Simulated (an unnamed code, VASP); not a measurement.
# CdTe: VASP beside the unnamed code

```
Cd Te
1.0
     0.00000    3.20500    3.20500
     3.20500    0.00000    3.20500
     3.20500    3.20500    0.00000
Cd Te
1 1
Direct
  0.00000 0.00000 0.00000
  0.75000 0.75000 0.75000
```

Alike in both runs: functional LDA; k mesh 8 × 8 × 8; occupations gaussian, width 0.02 eV; no spin polarisation.

The unnamed code relaxed the structure, and its values are those at the end. VASP's run is a single point on that final structure, the one shown.

```csv
,VASP,unnamed code
version,VASP 6.6.1,unnamed code
potentials or method,"VASP PAW LDA potentials, release 64 (Cd, Te), cutoff 520 eV","scalar-relativistic, plane waves, PAW"
valence electrons in the cell,18,36
```

|  | VASP | unnamed code | unnamed code less VASP |
| --- | --- | --- | --- |
| gap on the k mesh at the Fermi level (eV) | 0.65 | 0.61 | -0.042 |
| least direct gap on the mesh (eV) | 0.65 | 0.61 | -0.042 |
| pressure (GPa) | 0.2 | 0.0 | -0.26 |

LDA's correlation is that of Perdew and Zunger in VASP and of Perdew and Wang (1992) in the unnamed code. VASP's potentials hold 18 valence electrons a cell and the unnamed code's 36, so a difference there can come from the potentials and not from the codes.

Spin-orbit coupling is off throughout.

Time and hardware:

|  | VASP | unnamed code |
| --- | --- | --- |
| wall time | not given | 8.1 s |
| run on | 1 core | 1 thread |
| processor | Intel Xeon Platinum 8559C (Emerald Rapids) | Arm Neoverse V2 |
| launch command | `mpirun -np 1 vasp_std > vasp.out` | `dft run input.yaml --threads 1 --pin off --max-ram 3072MiB --backend cpu --events-out ev --progress --plain --runs-dir out` |

Each run was timed once on a host shared with other jobs, which can slow it. The unnamed code's time covers its whole relaxation, of 2 steps. The unnamed code was a development build. These times show the scale of the cost.
